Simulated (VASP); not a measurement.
# ZnS (P6_3mc) in VASP: notebook, part 2 of 2

VASP 6.6.1.

### Step 5. Single point, PBE (biaxial strain in the a-b plane: -2.0 %)

File INCAR:

```
PREC     = Accurate       # precision mode
ENCUT    = 520            # plane-wave cutoff, eV
EDIFF    = 1E-6           # SCF threshold, eV
ISMEAR   = 0              # smearing method
SIGMA    = 0.02           # smearing width, eV
LREAL    = F              # projectors in reciprocal space
LASPH    = T              # aspherical terms in the spheres
NELM     = 100            # most SCF steps
ALGO     = Normal         # electronic algorithm
ISIF     = 2              # what is computed and relaxed
LWAVE    = F              # write WAVECAR
LCHARG   = T              # write CHGCAR
GGA      = PE             # functional
LELF     = T              # ELF
LVHAR    = T            
NBANDS   = 26             # bands
```

File KPOINTS:

```
regular mesh
0
Gamma
  12 12 4
```

File POSCAR:

```
ZnS
1.0
    3.7671855968      0.0000000000      0.0000000000
   -1.8835927984      3.2624784276      0.0000000000
    0.0000000000      0.0000000000      6.3802987780
Zn S
2 2
Direct
    0.3333333333      0.6666666667      0.0016907891
    0.6666666667      0.3333333333      0.5016907891
    0.3333333333      0.6666666667      0.3733092109
    0.6666666667      0.3333333333      0.8733092109
```

Potentials or basis: VASP PAW PBE potentials, release 64 (Zn, S).

Started as:

```console
> cat potpaw_PBE.64/Zn/POTCAR potpaw_PBE.64/S/POTCAR > POTCAR
> mpirun -np 1 vasp_std > vasp.out
```

OUTCAR:

```text
PREC = Accurate
   ENCUT = 520
   EDIFF = 1E-6
   ISMEAR = 0
   LREAL = F
   LASPH = T
   NELM = 100
   ISIF = 2
   GGA = PE

 ion  position               nearest neighbor table
   1  0.333  0.667  0.002-   4 2.32   4 2.32   4 2.32   3 2.37
   2  0.667  0.333  0.502-   3 2.32   3 2.32   3 2.32   4 2.37
   3  0.333  0.667  0.373-   2 2.32   2 2.32   2 2.32   1 2.37
   4  0.667  0.333  0.873-   1 2.32   1 2.32   1 2.32   2 2.37

  LATTYP: Found a hexagonal cell.
 ALAT       =     3.7671855968
 C/A-ratio  =     1.6936512986

  Lattice vectors:

 A1 = (   3.7671855968,   0.0000000000,   0.0000000000)
 A2 = (  -1.8835927984,   3.2624784276,   0.0000000000)
 A3 = (   0.0000000000,   0.0000000000,   6.3802987780)

Analysis of symmetry for initial positions (statically):
=====================================================================
 Subroutine PRICEL returns:
 Original cell was already a primitive cell.

 Routine SETGRP: Setting up the symmetry group for a
 hexagonal supercell.

 Subroutine GETGRP returns: Found 12 space group operations
[... 171 lines left out ...]

 E-fermi :   2.3945     XC(G=0):  -9.6565

 val. band max:        2.2335445763   @ k =   0.0000   0.0000   0.0000
 cond. band min:       4.3453386441   @ k =   0.0000   0.0000   0.0000
 fundamental gap:      2.1117940678
 Fermi energy:         2.3944645492

 k-point     1 :       0.0000    0.0000    0.0000
  band No.  band energies     occupation
      1     -11.0242      2.00000
      2     -10.1490      2.00000
      3      -4.1892      2.00000
      4      -4.1767      2.00000
      5      -4.1767      2.00000
      6      -4.0980      2.00000
[... 685 lines left out ...]
     25      11.0150      0.00000
     26      12.0496      0.00000

 [... further k-points ...]

------------------------ aborting loop because EDIFF is reached ----------------------------------------

  FORCE on cell =-STRESS in cart. coord.  units (eV):
  Direction    XX          YY          ZZ          XY          YZ          ZX
  --------------------------------------------------------------------------------------
  -------------------------------------------------------------------------------------
  Total        1.7561411      1.7561411     -0.1195500      0.0000000     -0.0000000      0.0000000
  in kB       35.8809802     35.8809802     -2.4426124      0.0000000     -0.0000000      0.0000000
  external PRESSURE =      23.1064493 kB  Pullay stress =       0.0000000 kB

 VOLUME and BASIS-vectors are now :
 -----------------------------------------------------------------------------
  energy-cutoff  :      520.00
  volume of cell :       78.42
      direct lattice vectors                 reciprocal lattice vectors
     3.767185597  0.000000000  0.000000000     0.265450155  0.153257718  0.000000000
    -1.883592798  3.262478428  0.000000000     0.000000000  0.306515437  0.000000000
     0.000000000  0.000000000  6.380298778     0.000000000  0.000000000  0.156732472

 POSITION                                       TOTAL-FORCE (eV/Angst)
 -----------------------------------------------------------------------------------
     -0.00000      2.17499      0.01079         0.000000     -0.000000      0.106819
      1.88359      1.08749      3.20094         0.000000     -0.000000      0.106819
     -0.00000      2.17499      2.38182        -0.000000      0.000000     -0.106819
      1.88359      1.08749      5.57197        -0.000000     -0.000000     -0.106819
 -----------------------------------------------------------------------------------
    total drift:                               -0.000001     -0.000002     -0.003443

  FREE ENERGIE OF THE ION-ELECTRON SYSTEM (eV)
  ---------------------------------------------------
  free  energy   TOTEN  =       -13.6580909849 eV

  energy  without entropy=      -13.6580909849  energy(sigma->0) =      -13.65809098
```

stdout:

```text
POSCAR found type information on POSCAR ZnS
 POSCAR found :  2 types and       4 ions
 scaLAPACK will be used
 LDA part: xc-table for (Slater+PW92), standard interpolation
 POSCAR, INCAR and KPOINTS ok, starting setup
 FFT: planning ... GRIDC
 FFT: planning ... GRID_SOFT
 FFT: planning ... GRID
 WAVECAR not read
 entering main loop
```

It took 43 s on 1 thread of AMD EPYC 9R45 (Zen 5), shared host; peak memory 0.21 GiB.

Results:

- Free energy: -13.6581 eV
- Pressure: 2.3 GPa
- Largest force: 0.107 eV/Å
- Band gap on the k mesh: 2.11 eV

Forces in eV/Å, atoms in the order of the input:
```
Zn   0.000  0.000  0.107
Zn   0.000  0.000  0.107
S    0.000  0.000 -0.107
S    0.000  0.000 -0.107
```

Levels at points of the mesh, in eV from the valence-band top:
| k point | band 14 | band 15 | band 16 | band 17 | band 18 | band 19 | band 20 | band 21 | band 22 | band 23 |
| --- | --- | --- | --- | --- | --- | --- | --- | --- | --- | --- |
| (0.00, 0.00, 0.00) | -0.82 | -0.82 | -0.23 | 0.00 | 0.00 | 2.11 | 3.32 | 6.24 | 6.42 | 6.42 |
| (0.50, 0.00, 0.00) | -4.23 | -3.33 | -2.18 | -1.76 | -0.93 | 3.76 | 4.14 | 4.94 | 6.91 | 7.06 |
| (0.00, 0.00, 0.50) | -3.03 | -0.43 | -0.43 | -0.43 | -0.43 | 3.66 | 3.66 | 6.62 | 6.62 | 6.87 |
| (0.50, 0.00, 0.50) | -4.92 | -1.79 | -1.79 | -1.60 | -1.60 | 3.43 | 3.43 | 5.16 | 5.16 | 8.75 |

Caveat: the cell differs from its parent crystal (biaxial strain in the a-b plane: -2.0 %).

### Step 6. Single point, PBE (biaxial strain in the a-b plane: -1.0 %, then relaxed in part)

File INCAR:

```
SYSTEM = ZnS
  ALGO = Normal
  EDIFF = 1E-6
  ENCUT = 520
  GGA = PE
  ISIF = 2
  ISMEAR = 0
  LASPH = .True.
  LCHARG = .True.
  LELF = .True.
  LREAL = .False.
  LVHAR = .True.
  LWAVE = .False.
  NBANDS = 26
  NELM = 60
  PREC = Accurate
  SIGMA = 0.02
```

File KPOINTS:

```
k-points
0
Gamma
  12 12 4
  0 0 0
```

File POSCAR:

```
ZnS
1.0
    3.8056262661      0.0000000000      0.0000000000
   -1.9028131331      3.2957690238      0.0000000000
    0.0000000000      0.0000000000      6.3426781639
Zn S
2 2
Direct
    0.3333333333      0.6666666667      0.0016907891
    0.6666666667      0.3333333333      0.5016907891
    0.3333333333      0.6666666667      0.3733092109
    0.6666666667      0.3333333333      0.8733092109
```

Potentials or basis: VASP PAW PBE potentials, release 64 (Zn, S).

Started as:

```console
> cat potpaw_PBE.64/Zn/POTCAR potpaw_PBE.64/S/POTCAR > POTCAR
> mpirun -np 1 vasp_std > vasp.out
```

OUTCAR:

```text
SYSTEM = ZnS
   EDIFF = 1E-6
   ENCUT = 520
   GGA = PE
   ISIF = 2
   ISMEAR = 0
   LASPH = .True.
   LREAL = .False.
   NELM = 60
   PREC = Accurate

 ion  position               nearest neighbor table
   1  0.333  0.667  0.002-   4 2.34   4 2.34   4 2.34   3 2.36
   2  0.667  0.333  0.502-   3 2.34   3 2.34   3 2.34   4 2.36
   3  0.333  0.667  0.373-   2 2.34   2 2.34   2 2.34   1 2.36
   4  0.667  0.333  0.873-   1 2.34   1 2.34   1 2.34   2 2.36

  LATTYP: Found a hexagonal cell.
[... 895 lines left out ...]

  FORCE on cell =-STRESS in cart. coord.  units (eV):
  Direction    XX          YY          ZZ          XY          YZ          ZX
  --------------------------------------------------------------------------------------
  -------------------------------------------------------------------------------------
  Total        0.8389321      0.8389321      0.0751841     -0.0000000     -0.0000000      0.0000000
  in kB       16.8959197     16.8959197      1.5141932     -0.0000000     -0.0000000      0.0000000
  external PRESSURE =      11.7686775 kB  Pullay stress =       0.0000000 kB

 VOLUME and BASIS-vectors are now :
 -----------------------------------------------------------------------------
  energy-cutoff  :      520.00
  volume of cell :       79.55
      direct lattice vectors                 reciprocal lattice vectors
     3.805626266  0.000000000  0.000000000     0.262768840  0.151709661  0.000000000
    -1.902813133  3.295769024  0.000000000     0.000000000  0.303419321  0.000000000
     0.000000000  0.000000000  6.342678164     0.000000000  0.000000000  0.157662106

 POSITION                                       TOTAL-FORCE (eV/Angst)
 -----------------------------------------------------------------------------------
     -0.00000      2.19718      0.01072        -0.000000      0.000000      0.000957
      1.90281      1.09859      3.18206        -0.000000      0.000000      0.000957
     -0.00000      2.19718      2.36778         0.000000      0.000000     -0.000957
      1.90281      1.09859      5.53912         0.000000     -0.000000     -0.000957
 -----------------------------------------------------------------------------------
    total drift:                               -0.000001     -0.000001     -0.002261

  FREE ENERGIE OF THE ION-ELECTRON SYSTEM (eV)
  ---------------------------------------------------
  free  energy   TOTEN  =       -13.6847145958 eV

  energy  without entropy=      -13.6847145958  energy(sigma->0) =      -13.68471460
```

OSZICAR:

```text
N       E                     dE             d eps       ncg     rms          rms(c)
DAV:   1     0.244562469663E+03    0.24456E+03   -0.17110E+04  2964   0.166E+03
DAV:   2     0.101930632112E+02   -0.23437E+03   -0.22385E+03  3078   0.349E+02
DAV:   3    -0.139517086571E+02   -0.24145E+02   -0.23905E+02  3552   0.111E+02
DAV:   4    -0.145322119198E+02   -0.58050E+00   -0.57926E+00  3462   0.173E+01
DAV:   5    -0.145410462636E+02   -0.88343E-02   -0.88317E-02  3622   0.211E+00    0.961E+00
DAV:   6    -0.136942124279E+02    0.84683E+00   -0.16330E+00  4458   0.368E+01    0.740E+00
DAV:   7    -0.136901379826E+02    0.40744E-02   -0.12101E+00  3136   0.643E+00    0.340E+00
DAV:   8    -0.136838114029E+02    0.63266E-02   -0.35270E-02  3676   0.183E+00    0.942E-01
DAV:   9    -0.136843452509E+02   -0.53385E-03   -0.87726E-03  3984   0.133E+00    0.224E-01
DAV:  10    -0.136844961211E+02   -0.15087E-03   -0.61238E-04  3444   0.328E-01    0.921E-02
DAV:  11    -0.136847122296E+02   -0.21611E-03   -0.34528E-04  3068   0.120E-01    0.542E-02
DAV:  12    -0.136847114640E+02    0.76565E-06   -0.12647E-05  3600   0.330E-02    0.115E-02
DAV:  13    -0.136847143302E+02   -0.28662E-05   -0.33197E-06  2886   0.133E-02    0.301E-03
DAV:  14    -0.136847145958E+02   -0.26558E-06   -0.68087E-07  2492   0.131E-02
   1 F= -.13684715E+02 E0= -.13684715E+02  d E =-.150619E-16
```

stdout:

```text
POSCAR found type information on POSCAR ZnS
 POSCAR found :  2 types and       4 ions
 scaLAPACK will be used
 LDA part: xc-table for (Slater+PW92), standard interpolation
 POSCAR, INCAR and KPOINTS ok, starting setup
 FFT: planning ... GRIDC
 FFT: planning ... GRID_SOFT
 FFT: planning ... GRID
 WAVECAR not read
 entering main loop
```

Wall time 43 s (1 thread of AMD EPYC 9R45 (Zen 5), shared host); peak memory 0.21 GiB.

What came out:

| Item | Value |
| --- | --- |
| Free energy | -13.6847 eV |
| Pressure | 1.2 GPa |
| Band gap on the k mesh | 2.10 eV |

Caveat: the cell differs from its parent crystal (biaxial strain in the a-b plane: -1.0 %, then relaxed in part). A k mesh can miss the band edges.

### Step 7. The runs side by side

```tsv
cell	gap on the mesh (eV)	pressure (GPa)	largest force (eV/Å)
a = 3.729, b = 3.729, c = 6.418 Å, angles 90.0, 90.0, 120.0°, 4 atoms, atomic positions A	2.09	3.5	0.12
a = 3.729, b = 3.729, c = 6.418 Å, angles 90.0, 90.0, 120.0°, 4 atoms, atomic positions B	2.08	3.4	-
a = 3.767, b = 3.767, c = 6.380 Å, angles 90.0, 90.0, 120.0°, 4 atoms, atomic positions A	2.10	2.2	-
a = 3.767, b = 3.767, c = 6.380 Å, angles 90.0, 90.0, 120.0°, 4 atoms, atomic positions C	2.11	2.3	0.11
a = 3.806, b = 3.806, c = 6.343 Å, angles 90.0, 90.0, 120.0°, 4 atoms, atomic positions C	2.10	1.2	-
```

Alike in all rows: task single point; level PBE; potentials or basis VASP PAW PBE potentials, release 64 (Zn, S); no spin polarisation; k mesh 12 × 12 × 4; cutoff (eV) 520; smearing gaussian 0.02 eV.

Caveats: the stress differs along the axes, from -0 to 5 GPa (at least some runs); the cell stands under pressure (at least some runs).

Total energies depend on the potentials used, so only differences within one code and one set of settings carry meaning.
